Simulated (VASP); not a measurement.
# MgO in VASP: single point with PBE+D3(BJ)

Aim: the single point of MgO with PBE+D3(BJ).

Program: VASP 6.6.1. These are calculated values, not measurements. Logs are shortened: lines on timing, memory, paths and dates and some standing lists are left out, and cuts for length are marked.

## Step 1: The cell of the first run

The cell holds a slab with vacuum, 4 atoms: a = 3.295 Å, b = 3.295 Å, c = 17.500 Å, α = 90.00°, β = 90.00°, γ = 120.00°.

## Step 2: Single point, PBE+D3(BJ) (layers slid over each other)

INCAR

```
SYSTEM = MgO
  PREC = Accurate
  ENCUT = 520
  EDIFF = 1E-6
  ISMEAR = 0
  SIGMA = 0.05
  LREAL = .False.
  LASPH = .True.
  NELM = 120
  ALGO = Normal
  ISIF = 2
  LWAVE = .False.
  LCHARG = .False.
  LDIPOL = .True.
  IDIPOL = 3
  DIPOL = 0.5 0.5 0.371
  GGA = PE
  IVDW = 12
  NBANDS = 16
  GGA_COMPAT = .False.
  NELMDL = -8
```

KPOINTS

```
regular mesh
0
Gamma
  9 9 1
  0 0 0
```

POSCAR

```
MgO
1.0
    3.2945171183      0.0000000000      0.0000000000
   -1.6472585592      2.8531355176      0.0000000000
    0.0000000000      0.0000000000     17.5000000000
Mg O
2 2
Direct
    0.3333333333      0.6666666667      0.2571428571
    0.5000000000      1.0000000000      0.4857142857
    0.6666666667      0.3333333333      0.2571428571
    0.8333333333      0.6666666667      0.4857142857
```

Potentials or basis: VASP PAW PBE potentials, release 64 (Mg, O).

On the command line:

```sh
$ cat potpaw_PBE.64/Mg/POTCAR potpaw_PBE.64/O/POTCAR > POTCAR
$ mpirun -np 1 vasp_std > vasp.out
```

OUTCAR:

```text
SYSTEM = MgO
   PREC = Accurate
   ENCUT = 520
   EDIFF = 1E-6
   ISMEAR = 0
   LREAL = .False.
   LASPH = .True.
   NELM = 120
   ISIF = 2
   GGA = PE
   IVDW = 12
   NELMDL = -8
 IVDW          = 12

 ion  position               nearest neighbor table
   1  0.333  0.667  0.257-   3 1.90   3 1.90   3 1.90
   2  0.500  0.000  0.486-   4 1.90   4 1.90   4 1.90
   3  0.667  0.333  0.257-   1 1.90   1 1.90   1 1.90
   4  0.833  0.667  0.486-   2 1.90   2 1.90   2 1.90

  LATTYP: Found a hexagonal cell.
 ALAT       =     3.2945171183
 C/A-ratio  =     5.3118558416

  Lattice vectors:

 A1 = (   3.2945171183,   0.0000000000,   0.0000000000)
 A2 = (  -1.6472585592,   2.8531355176,   0.0000000000)
 A3 = (   0.0000000000,   0.0000000000,  17.5000000000)

Analysis of symmetry for initial positions (statically):
=====================================================================
 Subroutine PRICEL returns:
 Original cell was already a primitive cell.

 Routine SETGRP: Setting up the symmetry group for a
 hexagonal supercell.

 Subroutine GETGRP returns: Found  2 space group operations
 (whereof  2 operations were pure point group operations)
 out of a pool of 24 trial point group operations.

The static configuration has the point symmetry C_1h.

Analysis of symmetry for dynamics (positions and initial velocities):
=====================================================================
 Subroutine PRICEL returns:
 Original cell was already a primitive cell.

 Routine SETGRP: Setting up the symmetry group for a
 hexagonal supercell.

 Subroutine GETGRP returns: Found  2 space group operations
 (whereof  2 operations were pure point group operations)
 out of a pool of 24 trial point group operations.

The dynamic configuration has the point symmetry C_1h.

 Subroutine INISYM returns: Found  2 space group operations
 (whereof  2 operations are pure point group operations),
 and found     1 'primitive' translations

----------------------------------------------------------------------------------------

                                     Primitive cell

  volume of cell :     164.4948

  direct lattice vectors                    reciprocal lattice vectors
     3.294517118  0.000000000  0.000000000     0.303534620  0.175245794  0.000000000
    -1.647258559  2.853135518  0.000000000     0.000000000  0.350491589  0.000000000
     0.000000000  0.000000000 17.500000000     0.000000000  0.000000000  0.057142857

  length of vectors
     3.294517118  3.294517118 17.500000000     0.350491589  0.350491589  0.057142857

  position of ions in fractional coordinates (direct lattice)
     0.333333333  0.666666667  0.257142857
     0.500000000  0.000000000  0.485714286
     0.666666667  0.333333333  0.257142857
     0.833333333  0.666666667  0.485714286

  ion indices of the primitive-cell ions
   primitive index   ion index
                 1           1
                 2           2
                 3           3
                 4           4

----------------------------------------------------------------------------------------

 KPOINTS: regular mesh

Automatic generation of k-mesh.
 Grid dimensions read from file:
 generate k-points for:    9    9    1

 Generating k-lattice:

  Cartesian coordinates                     Fractional coordinates (reciprocal lattice)
     0.033726069  0.019471755  0.000000000     0.111111111 -0.000000000  0.000000000
     0.000000000  0.038943510  0.000000000     0.000000000  0.111111111  0.000000000
     0.000000000  0.000000000  0.057142857     0.000000000  0.000000000  1.000000000

  Length of vectors
     0.038943510  0.038943510  0.057142857

  Shift w.r.t. Gamma in fractional coordinates (k-lattice)
     0.000000000  0.000000000  0.000000000

 Subroutine IBZKPT returns following result:
 ===========================================

 Found     25 irreducible k-points:

 Following reciprocal coordinates:
            Coordinates               Weight
  0.000000  0.000000  0.000000      1.000000
  0.111111 -0.000000  0.000000      4.000000
  0.000000  0.111111  0.000000      2.000000
  0.222222 -0.000000  0.000000      4.000000
  0.000000  0.222222  0.000000      2.000000
  0.333333 -0.000000  0.000000      4.000000
[... 16 lines left out ...]
 -0.222222 -0.444444  0.000000      4.000000
  0.444444  0.333333  0.000000      4.000000
   k-points           NKPTS =     25   k-points in BZ     NKDIM =     25   number of bands    NBANDS=     16
   number of dos      NEDOS =    301   number of ions     NIONS =      4
   total plane-waves  NPLWV = 109760
   dimension x,y,z NGX =    28 NGY =   28 NGZ =  140
   dimension x,y,z NGXF=    56 NGYF=   56 NGZF=  280
   ions per type =               2   2
   NGX,Y,Z   is equivalent  to a cutoff of  14.13, 14.13, 13.30 a.u.
   NGXF,Y,Z  is equivalent  to a cutoff of  28.26, 28.26, 26.60 a.u.
 SYSTEM =  MgO
   PREC   = accura    normal or accurate (medium, high low for compatibility)
   ISTART =      0    job   : 0-new  1-cont  2-samecut
   ICHARG =      2    charge: 1-file 2-atom 10-const
   ISPIN  =      1    spin polarized calculation?
   LNONCOLLINEAR =      F non collinear calculations
   LSORBIT =      F    spin-orbit coupling
   LASPH  =      T    aspherical Exc in radial PAW
   ENCUT  =  520.0 eV  38.22 Ry    6.18 a.u.   6.13  6.13 32.54*2*pi/ulx,y,z
   NELM   =    120;   NELMIN=  2; NELMDL= -8     # of ELM steps
   EDIFF  = 0.1E-05   stopping-criterion for ELM
   LREAL  =      F    real-space projection
   EDIFFG = 0.1E-04   stopping-criterion for IOM
   NSW    =      0    number of steps for IOM
   IBRION =     -1    ionic relax: 0-MD 1-quasi-New 2-CG
   NFREE  =      0    steps in history (QN), initial steepest desc. (CG)
   ISIF   =      2    stress and relaxation
   ISYM   =      2    0-nonsym 1-usesym 2-fastsym
   POTIM  = 0.5000    time-step for ionic-motion
   TEBEG  =    0.0;   TEEND  =   0.0 temperature during run
   PSTRESS=    0.0 pullay stress
   NELECT =      16.0000    total number of electrons
   NUPDOWN=      -1.0000    fix difference up-down
   EMIN   =  10.00;   EMAX   =-10.00  energy-range for DOS
   EFERMI =   0.00;   METHOD = LEGACY
   ISMEAR =     0;   SIGMA  =   0.05  broadening in eV -4-tet -1-fermi 0-gaus
   EFERMI_NEDOS =   21; number of points for ismear=-14 and -15
   IALGO  =     38    algorithm
   IMIX   =      4    mixing-type and parameters
     AMIX     =   0.40;   BMIX     =  1.00
     AMIX_MAG =   1.60;   BMIX_MAG =  1.00
  volume/ion in A,a.u.               =      41.12       277.52
  Fermi-wavevector in a.u.,A,eV,Ry     =   0.752889  1.422753  7.712344  0.566841
  Thomas-Fermi vector in A             =   1.850203
   LORBIT       =      0    0 simple, 1 ext, 2 COOP (PROOUT), +10 PAW based schemes
   GGA     = PE    functional components
   LHFCALC =     F    Hartree Fock is set to
   AEXX    =    0.0000 exact exchange contribution
   IVDW    =    12    specifies the selected vdW correction
   LEPSILON=     F    determine dielectric tensor
   LRPA    =     F    only Hartree local field effects (RPA)
 non-spin polarized calculation
 Gauss-broadening in eV      SIGMA  =   0.05
  energy-cutoff  :      520.00
  volume of cell :      164.49
 maximum number of plane-waves:      4470
 NGX is ok and might be reduce to    28
   NGX = 13   NGY = 13   NGZ = 65

 dipolmoment           0.000000      0.000000     -0.000167 electrons x Angstroem

 number of electron      15.9999995 magnetization

 dipolmoment           0.000000      0.000000      0.000966 electrons x Angstroem

 Free energy of the ion-electron system (eV)
  ---------------------------------------------------
  ext. energy  EPLUGINS =         0.00000000
  ---------------------------------------------------
  free energy    TOTEN  =       -21.97372462 eV

  energy without entropy =      -21.97372462  energy(sigma->0) =      -21.97372462

 E-fermi :  -3.3147     XC(G=0):  -3.8224

 val. band max:       -3.5946800582   @ k =   0.3333   0.3333   0.0000
 cond. band min:      -0.6638779162   @ k =   0.0000   0.0000   0.0000
 fundamental gap:      2.9308021420
 Fermi energy:        -3.3147156964

 k-point     1 :       0.0000    0.0000    0.0000
  band No.  band energies     occupation
      1     -19.0257      2.00000
      2     -19.0002      2.00000
      3      -4.8981      2.00000
      4      -4.3689      2.00000
      5      -4.0000      2.00000
      6      -3.9996      2.00000
[... 8 lines left out ...]
     15       4.9044      0.00000
     16       7.6479      0.00000

 k-point     2 :       0.1111   -0.0000    0.0000
  band No.  band energies     occupation
      1     -18.9792      2.00000
      2     -18.9544      2.00000
      3      -4.8031      2.00000
      4      -4.3574      2.00000
      5      -4.3243      2.00000
      6      -4.2328      2.00000
[... 8 lines left out ...]
     15       5.1052      0.00000
     16       7.8445      0.00000

 k-point     3 :       0.0000    0.1111    0.0000
  band No.  band energies     occupation
      1     -18.9792      2.00000
      2     -18.9545      2.00000
      3      -4.8030      2.00000
      4      -4.3628      2.00000
      5      -4.3168      2.00000
      6      -4.2316      2.00000
[... 8 lines left out ...]
     15       5.1074      0.00000
     16       7.8499      0.00000
[... 362 lines left out ...]
 k-point    23 :      -0.2222   -0.4444    0.0000
  band No.  band energies     occupation
      1     -18.5837      2.00000
      2     -18.5657      2.00000
      3      -5.6785      2.00000
      4      -5.6267      2.00000
      5      -4.8254      2.00000
      6      -4.7825      2.00000
[... 8 lines left out ...]
     15       6.3981      0.00000
     16       6.7839      0.00000

 k-point    24 :       0.4444    0.3333    0.0000
  band No.  band energies     occupation
      1     -18.5841      2.00000
      2     -18.5651      2.00000
      3      -5.6917      2.00000
      4      -5.6177      2.00000
      5      -4.8190      2.00000
      6      -4.7857      2.00000
[... 8 lines left out ...]
     15       6.4737      0.00000
     16       6.8031      0.00000

 [... further k-points ...]

------------------------ aborting loop because EDIFF is reached ----------------------------------------

 vacuum level on the upper side and lower side of the slab       (xc-potential included)        -0.086        -0.090

 Edisp (eV)   -0.43070

 E8    (eV) :    -0.1740

  FORCE on cell =-STRESS in cart. coord.  units (eV):
  Direction    XX          YY          ZZ          XY          YZ          ZX
  --------------------------------------------------------------------------------------
  -------------------------------------------------------------------------------------
  Total      -0.21478    -0.11392    -0.36864     0.00000     0.18273    -0.00000
  in kB      -2.09192    -1.10960    -3.59058     0.00000     1.77978    -0.00000
  external pressure =       -2.26 kB  Pullay stress =        0.00 kB

 VOLUME and BASIS-vectors are now :
 -----------------------------------------------------------------------------
  energy-cutoff  :      520.00
  volume of cell :      164.49
      direct lattice vectors                 reciprocal lattice vectors
     3.294517118  0.000000000  0.000000000     0.303534620  0.175245794  0.000000000
    -1.647258559  2.853135518  0.000000000     0.000000000  0.350491589  0.000000000
     0.000000000  0.000000000 17.500000000     0.000000000  0.000000000  0.057142857

 POSITION                                       TOTAL-FORCE (eV/Angst)
 -----------------------------------------------------------------------------------
     -0.00000      1.90209      4.50000         0.000000     -0.014403      0.082396
      1.64726      0.00000      8.50000        -0.000000      0.030693     -0.087895
      1.64726      0.95105      4.50000         0.000000     -0.031293     -0.002229
      1.64726      1.90209      8.50000        -0.000000      0.015003      0.007728
 -----------------------------------------------------------------------------------
    total drift:                               -0.000000     -0.000061      0.000128

  FREE ENERGIE OF THE ION-ELECTRON SYSTEM (eV)
  ---------------------------------------------------
  free  energy   TOTEN  =       -22.4044253621 eV

  energy  without entropy=      -22.4044253621  energy(sigma->0) =      -22.40442536

 vacuum level on the upper side and lower side of the slab         1.807         1.835
```

Run time: 2.3 min. Hardware: 1 thread of Intel Xeon 8481C, shared host; peak memory 0.34 GiB.

What came out:

- Free energy: -22.4044 eV
- Largest force: 0.093 eV/Å
- Band gap on the k mesh: 2.93 eV (least direct gap 3.32 eV)
- Dispersion energy per atom: -0.108 eV

Forces on the atoms (eV/Å):
```
Mg   0.000 -0.014  0.082
Mg   0.000  0.031 -0.088
O    0.000 -0.031 -0.002
O    0.000  0.015  0.008
```

Caveat: the cell differs from its parent crystal (layers slid over each other).
